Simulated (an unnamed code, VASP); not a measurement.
## K: VASP beside the unnamed code

INCAR

```
ALGO = Normal ; EDIFF = 1E-6
ENCUT = 520 ; GGA = CA
ISIF = 2 ; ISMEAR = -1
LASPH = True ; LCHARG = False
LREAL = False ; LWAVE = False
NBANDS = 10 ; NELM = 80
PREC = Accurate ; SIGMA = 0.08
```

Contents of KPOINTS:

```
k-points
0
Gamma
  12 12 12
```

The input POSCAR:

```
K
1.0
    0.0000000000      3.0931071270      3.0931071270
    3.0931071270      0.0000000000      3.0931071270
    3.0931071270      3.0931071270      0.0000000000
K
1
Direct
    0.0000000000      0.0000000000      0.0000000000
```

Input for the unnamed code:

```yaml
crystal:
  lattice:
    - [0.0, 3.093107127, 3.093107127]
    - [3.093107127, 0.0, 3.093107127]
    - [3.093107127, 3.093107127, 0.0]
  atoms:
    - { symbol: K, position: [0.0, 0.0, 0.0] }
kpoints:
  mp_grid: { grid: [12, 12, 12] }
scf:
  occupations: { method: fermi_dirac, width: 0.08 }
hamiltonian:
  xc: lda
  pseudopotentials: { kind: all_electron, datasets: crystal }
output:
  forces: true
  stress: true
  eigenvalues: true
```

Change from the starting cell: volume scaled by 0.92, crystal datasets.

Alike in both runs: task single point; functional LDA; k mesh 12 × 12 × 12; occupations fermi-dirac, width 0.08 eV; no spin polarisation.

|  | VASP | unnamed code |
| --- | --- | --- |
| version | VASP 6.6.1 | unnamed code |
| potentials or method | VASP PAW LDA potentials, release 64 (K_sv), cutoff 520 eV | all-electron PAW with datasets made for the crystal, scalar-relativistic |

```csv
,VASP,unnamed code,unnamed code less VASP
pressure (GPa),0.4,0.4,+0.02
```

LDA's correlation is that of Perdew and Zunger in VASP and of Perdew and Wang (1992) in the unnamed code. The unnamed code ran all-electron here, and VASP with PAW potentials.

Cost of the runs:

|  | VASP | unnamed code |
| --- | --- | --- |
| wall time | not given | 4.3 s |
| run on | 1 core | 1 thread |
| processor | Intel Xeon Platinum 8275CL (Skylake/Cascade Lake) | Arm Neoverse V1 |
| launch command | `mpirun -np 1 vasp_std > vasp.out` | `dft run input.yaml --threads 1 --pin off --max-ram 2048MiB --backend cpu --events-out ev --progress --plain --runs-dir out` |

Each time is that of a single run on a shared host, so it is rough. A run may also have computed things that aren't shown. The unnamed code was a development build.
